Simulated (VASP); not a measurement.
# LiTaO3 (R3c) in VASP: a series of runs, part 2 of 2

VASP 6.6.1. The steps go on from the part before.

**5. Single point, PBEsol (atoms moved along the polar distortion)**

File INCAR:

```
ALGO = Normal ; EDIFF = 1E-6
ENCUT = 750 ; GGA = PS
GGA_COMPAT = False ; ISIF = 2
ISMEAR = 0 ; LASPH = True
LCHARG = False ; LREAL = False
LWAVE = False ; NBANDS = 43
NELM = 120 ; PREC = Accurate
SIGMA = 0.01
```

File KPOINTS:

```
k-points
0
Gamma
  6 6 6
```

File POSCAR:

```
LiTaO3
1.0
    2.5694762799      1.4834878202      4.5882932436
   -2.5694762799      1.4834878202      4.5882932436
    0.0000000000     -2.9669756454      4.5882932420
Li Ta O
2 2 6
Direct
    0.7275875599      0.7275875599      0.7275875599
    0.2275875599      0.2275875599      0.2275875599
    1.0008039023      1.0008039023      1.0008039023
    0.5008039023      0.5008039023      0.5008039023
    0.2675080954      0.6332935730      0.8797068694
    0.6332935730      0.8797068694      0.2675080954
    0.8797068694      0.2675080954      0.6332935730
    0.3797068694      0.1332935730      0.7675080954
    0.7675080954      0.3797068694      0.1332935730
    0.1332935730      0.7675080954      0.3797068694
```

Run with:

```bash
$ cat potpaw_PBE.64/Li_sv/POTCAR potpaw_PBE.64/Ta_pv/POTCAR potpaw_PBE.64/O/POTCAR > POTCAR
$ mpirun -np 1 vasp_std > vasp.out
```

Run time: 10 min. Hardware: 1 thread of Oxide Virtual Turin-like, shared host; peak memory 0.43 GiB.

Results (log left out):

```
Free energy            : -87.7831 eV
Pressure               : 1.3 GPa
Largest force          : 0.147 eV/Å
Band gap on the k mesh : 3.53 eV (least direct gap 3.59 eV)
```

Forces on the atoms (eV/Å):
```
Li   0.000  0.000 -0.147
Li   0.000  0.000 -0.147
Ta   0.000  0.000 -0.038
Ta   0.000  0.000 -0.038
O    0.047 -0.029  0.061
O   -0.049 -0.026  0.061
O    0.002  0.055  0.061
O    0.049 -0.026  0.061
O   -0.002  0.055  0.061
O   -0.047 -0.029  0.061
```

Stress tensor (GPa, compression positive):
```
1.70 0.00 0.00
0.00 1.70 0.00
0.00 0.00 0.38
```

Levels at points of the mesh, in eV from the valence-band top:
| k point | band 29 | band 30 | band 31 | band 32 | band 33 | band 34 | band 35 | band 36 |
| --- | --- | --- | --- | --- | --- | --- | --- | --- |
| (0.00, 0.00, 0.00) | -0.36 | -0.18 | -0.05 | -0.05 | 3.53 | 3.53 | 3.81 | 5.79 |
| (0.50, 0.00, 0.00) | -0.34 | -0.34 | -0.24 | -0.24 | 4.72 | 4.72 | 5.21 | 5.21 |
| (0.50, 0.50, 0.00) | -0.96 | -0.45 | -0.41 | -0.29 | 3.56 | 4.39 | 4.93 | 5.17 |
| (0.50, 0.50, 0.50) | -0.28 | -0.28 | -0.28 | -0.28 | 5.13 | 5.13 | 5.43 | 5.43 |

Caveat: the cell differs from its parent crystal (atoms moved along the polar distortion); the PAW data sets were made with another functional, which shifts forces and pressure a little; spin-orbit coupling is left out, which moves the levels of the heavy elements.

**6. Single point, PBEsol (atoms moved along the polar distortion)**

File INCAR:

```
SYSTEM = LiTaO3
ALGO = Normal ; EDIFF = 1E-6
ENCUT = 750 ; GGA = PS
GGA_COMPAT = .False. ; ISIF = 2
ISMEAR = 0 ; LASPH = .True.
LCHARG = .False. ; LREAL = .False.
LWAVE = .False. ; NBANDS = 43
NELM = 120 ; PREC = Accurate
SIGMA = 0.01
```

File KPOINTS:

```
k-points
0
Gamma
  6 6 6
  0 0 0
```

File POSCAR:

```
LiTaO3
1.0
    2.5694762799      1.4834878202      4.5882932436
   -2.5694762799      1.4834878202      4.5882932436
    0.0000000000     -2.9669756454      4.5882932420
Li Ta O
2 2 6
Direct
    0.7327716542      0.7327716542      0.7327716542
    0.2327716542      0.2327716542      0.2327716542
    1.0010130661      1.0010130661      1.0010130661
    0.5010130661      0.5010130661      0.5010130661
    0.2641377893      0.6324945931      0.8784828974
    0.6324945931      0.8784828974      0.2641377893
    0.8784828974      0.2641377893      0.6324945931
    0.3784828974      0.1324945931      0.7641377893
    0.7641377893      0.3784828974      0.1324945931
    0.1324945931      0.7641377893      0.3784828974
```

Potentials or basis: VASP PAW PBE potentials, release 64 (Li_sv, Ta_pv, O).

Run with:

```bash
$ cat potpaw_PBE.64/Li_sv/POTCAR potpaw_PBE.64/Ta_pv/POTCAR potpaw_PBE.64/O/POTCAR > POTCAR
$ mpirun -np 1 vasp_std > vasp.out
```

Run time: 13 min. Hardware: 1 thread of Oxide Virtual Turin-like, shared host; peak memory 0.44 GiB.

It converged, with:

| Quantity | Value |
| --- | --- |
| Free energy | -87.7489 eV |
| Pressure | 1.5 GPa |
| Largest force | 0.162 eV/Å |
| Band gap on the k mesh | 3.44 eV (least direct gap 3.52 eV) |

Forces on the atoms (eV/Å):
```
Li   0.000  0.000 -0.162
Li   0.000  0.000 -0.162
Ta   0.000  0.000 -0.061
Ta   0.000  0.000 -0.061
O    0.036 -0.030  0.074
O   -0.044 -0.016  0.074
O    0.008  0.046  0.074
O    0.044 -0.016  0.074
O   -0.008  0.046  0.074
O   -0.036 -0.030  0.074
```

Stress tensor (GPa, compression positive):
```
2.16 0.00 0.00
0.00 2.16 0.00
0.00 0.00 0.32
```

Levels at points of the mesh, in eV from the valence-band top:
| k point | band 28 | band 29 | band 30 | band 31 | band 32 | band 33 | band 34 | band 35 | band 36 | band 37 |
| --- | --- | --- | --- | --- | --- | --- | --- | --- | --- | --- |
| (0.00, 0.00, 0.00) | -0.33 | -0.33 | -0.13 | -0.08 | -0.08 | 3.44 | 3.44 | 3.70 | 5.76 | 5.76 |
| (0.50, 0.00, 0.00) | -0.46 | -0.33 | -0.33 | -0.24 | -0.24 | 4.76 | 4.76 | 5.16 | 5.16 | 5.34 |
| (0.50, 0.50, 0.00) | -1.08 | -1.00 | -0.41 | -0.41 | -0.32 | 3.45 | 4.35 | 4.87 | 5.15 | 5.94 |
| (0.50, 0.50, 0.50) | -0.69 | -0.28 | -0.28 | -0.28 | -0.28 | 5.11 | 5.11 | 5.40 | 5.40 | 5.40 |

Caveat: the cell differs from its parent crystal (atoms moved along the polar distortion); the PAW data sets were made with another functional, which shifts forces and pressure a little; spin-orbit coupling is left out, which moves the levels of the heavy elements.

**7. Single point, PBEsol (atoms moved along the polar distortion)**

File INCAR:

```
SYSTEM = LiTaO3
ALGO     = Normal         ! electronic algorithm
EDIFF    = 1E-6           ! SCF threshold, eV
ENCUT    = 750            ! plane-wave cutoff, eV
GGA      = PS             ! functional
GGA_COMPAT= .FALSE.      
ISIF     = 2              ! what is computed and relaxed
ISMEAR   = 0              ! smearing method
LASPH    = .TRUE.         ! aspherical terms in the spheres
LCHARG   = .FALSE.        ! write CHGCAR
LREAL    = .FALSE.        ! projectors in reciprocal space
LWAVE    = .FALSE.        ! write WAVECAR
NBANDS   = 43             ! bands
NELM     = 120            ! most SCF steps
PREC     = Accurate       ! precision mode
SIGMA    = 0.01           ! smearing width, eV
```

File KPOINTS:

```
k-points
0
G
  6 6 6
  0 0 0
```

File POSCAR:

```
LiTaO3
1.0
    2.5694762799      1.4834878202      4.5882932436
   -2.5694762799      1.4834878202      4.5882932436
    0.0000000000     -2.9669756454      4.5882932420
Li Ta O
2 2 6
Direct
    0.7379557485      0.7379557485      0.7379557485
    0.2379557485      0.2379557485      0.2379557485
    1.0012222299      1.0012222299      1.0012222299
    0.5012222299      0.5012222299      0.5012222299
    0.2607674831      0.6316956131      0.8772589254
    0.6316956131      0.8772589254      0.2607674831
    0.8772589254      0.2607674831      0.6316956131
    0.3772589254      0.1316956131      0.7607674831
    0.7607674831      0.3772589254      0.1316956131
    0.1316956131      0.7607674831      0.3772589254
```

Potentials or basis: VASP PAW PBE potentials, release 64 (Li_sv, Ta_pv, O).

Run with:

```bash
$ cat potpaw_PBE.64/Li_sv/POTCAR potpaw_PBE.64/Ta_pv/POTCAR potpaw_PBE.64/O/POTCAR > POTCAR
$ mpirun -np 1 vasp_std > vasp.out
```

OUTCAR:

```text
SYSTEM = LiTaO3
   EDIFF = 1E-6
   ENCUT = 750
   GGA = PS
   ISIF = 2
   ISMEAR = 0
   LASPH = .TRUE.
   LREAL = .FALSE.
   NELM = 120
   PREC = Accurate

 ion  position               nearest neighbor table
   1  0.738  0.738  0.738-  10 1.96   9 1.96   8 1.96
   2  0.238  0.238  0.238-   5 1.96   7 1.96   6 1.96
   3  0.001  0.001  0.001-   6 1.95   7 1.95   5 1.95   8 2.01  10 2.01   9 2.01
   4  0.501  0.501  0.501-   8 1.95   9 1.95  10 1.95   6 2.01   5 2.01   7 2.01
   5  0.261  0.632  0.877-   3 1.95   2 1.96   4 2.01
   6  0.632  0.877  0.261-   3 1.95   2 1.96   4 2.01
   7  0.877  0.261  0.632-   3 1.95   2 1.96   4 2.01
   8  0.377  0.132  0.761-   4 1.95   1 1.96   3 2.01
   9  0.761  0.377  0.132-   4 1.95   1 1.96   3 2.01
  10  0.132  0.761  0.377-   4 1.95   1 1.96   3 2.01

  LATTYP: Found a trigonal (rhomboedric) cell.
 ALAT       =     5.4640076276
 COS(alpha) =     0.5577206858

  Lattice vectors:

 A1 = (   2.5694762799,   1.4834878202,   4.5882932436)
[... 204 lines left out ...]
  band No.  band energies     occupation
      1     -40.2122      2.00000
      2     -40.2096      2.00000
      3     -31.9103      2.00000
      4     -31.9103      2.00000
      5     -31.8835      2.00000
      6     -31.7899      2.00000
[... 1093 lines left out ...]
     42      11.8979      0.00000
     43      12.2752      0.00000

 [... further k-points ...]

------------------------ aborting loop because EDIFF is reached ----------------------------------------

  FORCE on cell =-STRESS in cart. coord.  units (eV):
  Direction    XX          YY          ZZ          XY          YZ          ZX
  --------------------------------------------------------------------------------------
  -------------------------------------------------------------------------------------
  Total        1.6937550      1.6937550      0.2039866      0.0000000      0.0000000      0.0000000
  in kB       25.8600980     25.8600980      3.1144491      0.0000000      0.0000000      0.0000000
  external PRESSURE =      18.2782151 kB  Pullay stress =       0.0000000 kB

 VOLUME and BASIS-vectors are now :
 -----------------------------------------------------------------------------
  energy-cutoff  :      750.00
  volume of cell :      104.94
      direct lattice vectors                 reciprocal lattice vectors
     2.569476280  1.483487820  4.588293244     0.194592184  0.112347850  0.072648655
    -2.569476280  1.483487820  4.588293244    -0.194592184  0.112347850  0.072648655
     0.000000000 -2.966975645  4.588293242     0.000000000 -0.224695699  0.072648655

 POSITION                                       TOTAL-FORCE (eV/Angst)
 -----------------------------------------------------------------------------------
      0.00000     -0.00000     10.15787        -0.000000      0.000000     -0.144747
      0.00000     -0.00000      3.27543        -0.000000      0.000000     -0.144747
      0.00000     -0.00000      0.01682        -0.000000      0.000000     -0.063815
      0.00000     -0.00000      6.89926        -0.000000      0.000000     -0.063815
     -0.95309     -1.27885      8.12000         0.027802     -0.029967      0.069521
     -0.63097      1.46482      8.12000        -0.039853     -0.009094      0.069521
      1.58406     -0.18598      8.12000         0.012051      0.039061      0.069521
      0.63097     -1.50215      5.82586         0.039853     -0.009094      0.069521
      0.98542      1.29751      5.82586        -0.012051      0.039061      0.069521
     -1.61639      0.20464      5.82586        -0.027802     -0.029967      0.069521
 -----------------------------------------------------------------------------------
    total drift:                               -0.000000      0.000000      0.000190

  FREE ENERGIE OF THE ION-ELECTRON SYSTEM (eV)
  ---------------------------------------------------
  free  energy   TOTEN  =       -87.7146444279 eV

  energy  without entropy=      -87.7146444279  energy(sigma->0) =      -87.71464443
```

OSZICAR:

```text
N       E                     dE             d eps       ncg     rms          rms(c)
DAV:   1     0.680495910746E+03    0.68050E+03   -0.41896E+04  2752   0.204E+03
DAV:   2    -0.439930410388E+02   -0.72449E+03   -0.68923E+03  3332   0.511E+02
DAV:   3    -0.990243047573E+02   -0.55031E+02   -0.54588E+02  3479   0.134E+02
DAV:   4    -0.103078471208E+03   -0.40542E+01   -0.40399E+01  5168   0.225E+01
DAV:   5    -0.103199226059E+03   -0.12075E+00   -0.12072E+00  3381   0.381E+00    0.498E+01
DAV:   6    -0.880646896131E+02    0.15135E+02   -0.61952E+01  3224   0.448E+01    0.186E+01
DAV:   7    -0.878475910324E+02    0.21710E+00   -0.35771E+00  3384   0.976E+00    0.125E+01
DAV:   8    -0.877446178590E+02    0.10297E+00   -0.76329E-01  3402   0.567E+00    0.338E+00
DAV:   9    -0.877162301106E+02    0.28388E-01   -0.77105E-02  3327   0.174E+00    0.433E-01
DAV:  10    -0.877147571685E+02    0.14729E-02   -0.27882E-02  3909   0.889E-01    0.157E-01
DAV:  11    -0.877145924032E+02    0.16477E-03   -0.27725E-03  3352   0.276E-01    0.525E-02
DAV:  12    -0.877146464403E+02   -0.54037E-04   -0.18480E-04  4117   0.811E-02    0.235E-02
DAV:  13    -0.877146443415E+02    0.20988E-05   -0.26742E-05  3517   0.311E-02    0.500E-03
DAV:  14    -0.877146444279E+02   -0.86384E-07   -0.21909E-06  2816   0.101E-02
   1 F= -.87714644E+02 E0= -.87714644E+02  d E =-.692289E-69
```

Run time: 10 min. Hardware: 1 thread of Oxide Virtual Turin-like, shared host; peak memory 0.43 GiB.

Results:

```
Free energy            : -87.7146 eV
Pressure               : 1.8 GPa
Largest force          : 0.145 eV/Å
Band gap on the k mesh : 3.36 eV (least direct gap 3.46 eV)
```

Forces in eV/Å, atoms in the order of the input:
```
Li   0.000  0.000 -0.145
Li   0.000  0.000 -0.145
Ta   0.000  0.000 -0.064
Ta   0.000  0.000 -0.064
O    0.028 -0.030  0.070
O   -0.040 -0.009  0.070
O    0.012  0.039  0.070
O    0.040 -0.009  0.070
O   -0.012  0.039  0.070
O   -0.028 -0.030  0.070
```

Caveat: the cell differs from its parent crystal (atoms moved along the polar distortion); the PAW data sets were made with another functional, which shifts forces and pressure a little; spin-orbit coupling is left out, which moves the levels of the heavy elements. A k mesh can miss the band edges.

**8. Summary**

```csv
cell,smearing,gap on the mesh (eV),pressure (GPa),largest force (eV/Å)
"as given, atomic positions A",gaussian 0.02 eV,3.75,0.8,0.08
"as given, atomic positions A",gaussian 0.01 eV,3.75,0.8,0.08
"as given, atomic positions B",gaussian 0.01 eV,3.64,1.0,0.09
"as given, atomic positions C",gaussian 0.01 eV,3.53,1.3,0.15
"as given, atomic positions D",gaussian 0.01 eV,3.44,1.5,0.16
"as given, atomic positions E",gaussian 0.01 eV,3.36,1.8,0.14
```

Alike in all rows: task single point; level PBEsol; potentials or basis VASP PAW PBE potentials, release 64 (Li_sv, Ta_pv, O); no spin polarisation; k mesh 6 × 6 × 6; cutoff (eV) 750.

Caveats: the PAW data sets were made with another functional, which shifts forces and pressure a little; spin-orbit coupling is left out, which moves the levels of the heavy elements.

Absolute energies hang on the potentials; compare differences alone.
